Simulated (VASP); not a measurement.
Here is a VASP 6.6.1 calculation.

Contents of POSCAR:

```
O
1.0
    0.0000000000      1.5863868670      1.5863868670
    1.5863868670      0.0000000000      1.5863868670
    1.5863868670      1.5863868670      0.0000000000
O
1
Direct
    0.0000000000      0.0000000000      0.0000000000
```

Contents of INCAR.step1:

```
SYSTEM = O
ALGO = Normal ; EDIFF = 1E-5
ENCUT = 660 ; GGA = PE
GGA_COMPAT = .FALSE. ; ISMEAR = -1
LASPH = .TRUE. ; LCHARG = .FALSE.
LREAL = .FALSE. ; LWAVE = .TRUE.
NBANDS = 9 ; NELM = 120
PREC = Accurate ; SIGMA = 0.03
```

The input INCAR.step2:

```
SYSTEM = O
ALGO = Normal ; EDIFF = 1E-6
ENCUT = 660 ; GGA_COMPAT = .FALSE.
ISIF = 2 ; ISMEAR = -1
ISTART = 1 ; LASPH = .TRUE.
LCHARG = .FALSE. ; LMIXTAU = .TRUE.
LREAL = .FALSE. ; LWAVE = .FALSE.
METAGGA = R2SCAN ; NBANDS = 9
NELM = 120 ; PREC = Accurate
SIGMA = 0.03
```

KPOINTS

```
k-points
0
G
  16 16 16
  0 0 0
```

Potentials or basis: VASP PAW PBE potentials, release 64 (O).

Command:

```console
$ cat potpaw_PBE.64/O/POTCAR > POTCAR
$ cp INCAR.step1 INCAR
$ mpirun -np 1 vasp_std > vasp.out
$ cp INCAR.step2 INCAR
$ mpirun -np 1 vasp_std > vasp.out
```

**Question.** Predict the pressure.

**Answer.** -6.1 GPa.

**Question.** Predict the band gap on the k mesh.

**Answer.** Zero (bands 3 and 4 overlap by 3.46 eV).

Caveat: the cell stands under tension; the PAW data sets were made with another functional, which shifts forces and pressure a little.

Cost: the r2SCAN single point behind this took 23 s (wall time) on one MPI rank of Intel Xeon 6975P-C (Granite Rapids). The host was shared with other jobs, which can slow a run.
